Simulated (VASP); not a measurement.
# HPt12F in VASP: further runs, part 2 of 2

VASP 6.6.1. Earlier steps stand in the parts before.

### 3 Single point, PBE+D3(BJ)

Input file INCAR:

```
ALGO     = Normal         # electronic algorithm
EDIFF    = 1E-6           # SCF threshold, eV
ENCUT    = 520            # plane-wave cutoff, eV
GGA      = PE             # functional
ISIF     = 2              # what is computed and relaxed
ISMEAR   = 0              # smearing method
IVDW     = 12             # dispersion correction
LASPH    = True           # aspherical terms in the spheres
LCHARG   = False          # write CHGCAR
LREAL    = False          # projectors in reciprocal space
LWAVE    = False          # write WAVECAR
NBANDS   = 77             # bands
NELM     = 80             # most SCF steps
PREC     = Accurate       # precision mode
SIGMA    = 0.15           # smearing width, eV
```

Input file KPOINTS:

```
k-points
0
Gamma
  4 4 1
```

Input file POSCAR:

```
HPt12F
1.0
    5.5437170000      0.0000000000      0.0000000000
    2.7718590000      4.8010000000      0.0000000000
    0.0000000000      0.0000000000     16.5264260000
Pt F H
12 1 1
Direct
    0.1666665718      0.1666667361      0.0605091506
    0.6666666620      0.1666667361      0.0605091506
    0.1666666620      0.6666667361      0.0605091506
    0.6666665718      0.6666667361      0.0605091506
   -0.1744104112      0.3385644657      0.2000564429
    0.3252816957      0.3387835868      0.2003060432
   -0.1747533405      0.8388771089      0.2000875446
    0.3255135879      0.8384805249      0.2002953936
   -0.0181899144      0.0128843991      0.3397518011
    0.4833795665      0.0115588419      0.3401005154
   -0.0168780139      0.5115169756      0.3400007963
    0.4834872320      0.5113047282      0.3404788791
    1.1568419379      0.8408283691      0.5161661088
    1.2784383514      0.7188477401      0.4759678832
```

Potentials or basis: VASP PAW PBE potentials, release 64 (Pt, F, H).

Launch:

```sh
$ cat potpaw_PBE.64/Pt/POTCAR potpaw_PBE.64/F/POTCAR potpaw_PBE.64/H/POTCAR > POTCAR
$ mpirun -np 1 vasp_std > vasp.out
```

OUTCAR:

```text
EDIFF = 1E-6
   ENCUT = 520
   GGA = PE
   ISIF = 2
   ISMEAR = 0
   IVDW = 12
   LASPH = True
   LREAL = False
   NELM = 80
   PREC = Accurate
 IVDW          = 12

 ion  position               nearest neighbor table
   1  0.167  0.167  0.061-   2 2.77   3 2.77   4 2.77   4 2.77   3 2.77   2 2.77   8 2.80   6 2.80
                             5 2.83
   2  0.667  0.167  0.061-   1 2.77   4 2.77   3 2.77   3 2.77   4 2.77   1 2.77   7 2.79   5 2.80
                             6 2.83
   3  0.167  0.667  0.061-   4 2.77   1 2.77   2 2.77   2 2.77   1 2.77   4 2.77   6 2.80   8 2.80
                             7 2.83
   4  0.667  0.667  0.061-   3 2.77   2 2.77   1 2.77   1 2.77   2 2.77   3 2.77   5 2.79   7 2.80
                             8 2.83
   5  0.826  0.339  0.200-   6 2.77   7 2.77   8 2.77   8 2.77   7 2.77   6 2.77   9 2.79   4 2.79
                             2 2.80  11 2.81   1 2.83  12 2.84
   6  0.325  0.339  0.200-   5 2.77   8 2.77   7 2.77   7 2.77   8 2.77   5 2.77  10 2.79   3 2.80
                             1 2.80  12 2.81   2 2.83  11 2.83
   7  0.825  0.839  0.200-   5 2.77   8 2.77   6 2.77   6 2.77   8 2.77   5 2.77   2 2.79  11 2.80
[... 1008 lines left out ...]
 Edisp (eV)   -6.31926

 E8    (eV) :    -2.9918

  FORCE on cell =-STRESS in cart. coord.  units (eV):
  Direction    XX          YY          ZZ          XY          YZ          ZX
  --------------------------------------------------------------------------------------
  -------------------------------------------------------------------------------------
  Total     -16.68130   -16.66552    -0.80608    -0.13246     0.10078    -0.03185
  in kB     -60.76155   -60.70408    -2.93614    -0.48247     0.36708    -0.11603
  external pressure =      -41.47 kB  Pullay stress =        0.00 kB

 VOLUME and BASIS-vectors are now :
 -----------------------------------------------------------------------------
  energy-cutoff  :      520.00
  volume of cell :      439.86
      direct lattice vectors                 reciprocal lattice vectors
     5.543717000  0.000000000  0.000000000     0.180384388 -0.104144989  0.000000000
     2.771859000  4.801000000  0.000000000     0.000000000  0.208289940  0.000000000
     0.000000000  0.000000000 16.526426000     0.000000000  0.000000000  0.060509151

 POSITION                                       TOTAL-FORCE (eV/Angst)
 -----------------------------------------------------------------------------------
      1.38593      0.80017      1.00000         0.006161     -0.006759     -0.010882
      4.15779      0.80017      1.00000        -0.008985      0.003781      0.022806
      2.77186      3.20067      1.00000         0.000995      0.001016      0.025740
      5.54372      3.20067      1.00000        -0.004609      0.003148      0.029155
      5.51529      1.62545      3.30622         0.008101      0.003027      0.020537
      2.74233      1.62650      3.31034        -0.006336     -0.000466      0.014733
      6.90018      4.02745      3.30673        -0.002918     -0.006246      0.015477
      4.12871      4.02555      3.31017         0.002695      0.002466      0.015389
      5.47859      0.06186      5.61488         0.003212      0.001963     -0.031406
      2.71176      0.05549      5.62065        -0.001143     -0.000781     -0.032303
      6.86800      2.45579      5.61900        -0.002357     -0.001360     -0.037129
      4.09758      2.45477      5.62690         0.004747      0.000780     -0.028167
      3.20014      4.03682      8.53038        -0.087758      0.153547      0.173209
      3.53613      3.45119      7.86605         0.088196     -0.154116     -0.177160
 -----------------------------------------------------------------------------------
    total drift:                                0.000088     -0.000019      0.000114

  FREE ENERGIE OF THE ION-ELECTRON SYSTEM (eV)
  ---------------------------------------------------
  free  energy   TOTEN  =       -82.5563551441 eV

  energy  without entropy=      -82.2791773640  energy(sigma->0) =      -82.41776625
```

Run time: 28 min. Hardware: 1 thread of Intel Xeon 8259CL, shared host; peak memory 0.62 GiB.

Results:

```yaml
Free_energy: -82.5564 eV
Largest_force: 0.251 eV/Å
Band_gap_on_the_k_mesh: zero (bands 64 and 65 overlap by 0.68 eV)
Dispersion_energy_per_atom: -0.451 eV
```

Forces in eV/Å, atoms in the order of the input:
```
Pt   0.006 -0.007 -0.011
Pt  -0.009  0.004  0.023
Pt   0.001  0.001  0.026
Pt  -0.005  0.003  0.029
Pt   0.008  0.003  0.021
Pt  -0.006  0.000  0.015
Pt  -0.003 -0.006  0.015
Pt   0.003  0.002  0.015
Pt   0.003  0.002 -0.031
Pt  -0.001 -0.001 -0.032
Pt  -0.002 -0.001 -0.037
Pt   0.005  0.001 -0.028
F   -0.088  0.154  0.173
H    0.088 -0.154 -0.177
```

Levels at points of the mesh, in eV from the Fermi level:
| k point | band 61 | band 62 | band 63 | band 64 | band 65 | band 66 | band 67 | band 68 | band 69 | band 70 |
| --- | --- | --- | --- | --- | --- | --- | --- | --- | --- | --- |
| (0.00, 0.00, 0.00) | 0.32 | 0.56 | 0.56 | 0.56 | 0.60 | 0.61 | 0.62 | 0.77 | 1.12 | 1.19 |
| (0.50, 0.00, 0.00) | -0.67 | -0.59 | -0.15 | -0.13 | 0.02 | 0.02 | 0.26 | 0.27 | 1.58 | 1.71 |
| (0.50, 0.50, 0.00) | -0.64 | -0.62 | -0.16 | -0.16 | -0.01 | 0.00 | 0.30 | 0.31 | 1.64 | 1.70 |
| (0.00, 0.50, 0.00) | -0.67 | -0.59 | -0.19 | -0.16 | -0.01 | -0.01 | 0.31 | 0.32 | 1.62 | 1.74 |

Caveat: there is no dipole correction, which matters where the two faces differ; spin-orbit coupling is left out, which moves the levels of the heavy elements.

### 4 Single point, PBE+D3(BJ)

Input file INCAR:

```
PREC = Accurate
ENCUT = 520
EDIFF = 1E-6
ISMEAR = 0
SIGMA = 0.15
LREAL = F
LASPH = T
NELM = 80
ALGO = Normal
ISIF = 2
LWAVE = F
LCHARG = T
GGA = PE
IVDW = 12
LELF = T
LVHAR = T
NBANDS = 77
```

Input file KPOINTS:

```
Automatic mesh
0
Gamma
  4 4 1
```

Input file POSCAR:

```
HPt12F
1.0
    5.5437170000      0.0000000000      0.0000000000
    2.7718590000      4.8010000000      0.0000000000
    0.0000000000      0.0000000000     16.5264260000
Pt F H
12 1 1
Direct
    0.1666666600      0.1666666600      0.0605091500
    0.6666666800      0.1666666600      0.0605091500
    0.1666666300      0.6666666500      0.0605091500
    0.6666666400      0.6666666500      0.0605091500
   -0.1744103990      0.3385644533      0.2000564652
    0.3252816710      0.3387836336      0.2003060200
   -0.1747532819      0.8388771528      0.2000875469
    0.3255134761      0.8384805909      0.2002954204
   -0.0181898781      0.0128843733      0.3397517815
    0.4833796546      0.0115588544      0.3401005239
   -0.0168779615      0.5115170389      0.3400007894
    0.4834871958      0.5113046397      0.3404789007
    1.1568420327      0.8408282782      0.5161660762
    1.2784383574      0.7188476970      0.4759679023
```

Launch:

```sh
$ cat potpaw_PBE.64/Pt/POTCAR potpaw_PBE.64/F/POTCAR potpaw_PBE.64/H/POTCAR > POTCAR
$ mpirun -np 1 vasp_std > vasp.out
```

It took 13 min on 1 thread of Intel Xeon Platinum 8488C (Sapphire Rapids), shared host; peak memory 0.62 GiB.

It converged, with:

```yaml
Free_energy: -82.5564 eV
Largest_force: 0.251 eV/Å
Band_gap_on_the_k_mesh: zero (bands 64 and 65 overlap by 0.68 eV)
Dispersion_energy_per_atom: -0.451 eV
```

Forces on the atoms (eV/Å):
```
Pt   0.006 -0.007 -0.011
Pt  -0.009  0.004  0.023
Pt   0.001  0.001  0.026
Pt  -0.005  0.003  0.029
Pt   0.008  0.003  0.021
Pt  -0.006  0.000  0.015
Pt  -0.003 -0.006  0.015
Pt   0.003  0.002  0.015
Pt   0.003  0.002 -0.031
Pt  -0.001 -0.001 -0.032
Pt  -0.002 -0.001 -0.037
Pt   0.005  0.001 -0.028
F   -0.088  0.154  0.173
H    0.088 -0.154 -0.177
```

Levels at points of the mesh, in eV from the Fermi level:
| k point | band 62 | band 63 | band 64 | band 65 | band 66 | band 67 | band 68 | band 69 |
| --- | --- | --- | --- | --- | --- | --- | --- | --- |
| (0.00, 0.00, 0.00) | 0.56 | 0.56 | 0.56 | 0.60 | 0.61 | 0.62 | 0.77 | 1.12 |
| (0.50, 0.00, 0.00) | -0.59 | -0.15 | -0.13 | 0.02 | 0.02 | 0.26 | 0.27 | 1.58 |
| (0.50, 0.50, 0.00) | -0.62 | -0.16 | -0.16 | -0.01 | 0.00 | 0.30 | 0.31 | 1.64 |
| (0.00, 0.50, 0.00) | -0.59 | -0.19 | -0.16 | -0.01 | -0.01 | 0.31 | 0.32 | 1.62 |

Caveat: there is no dipole correction, which matters where the two faces differ; spin-orbit coupling is left out, which moves the levels of the heavy elements.
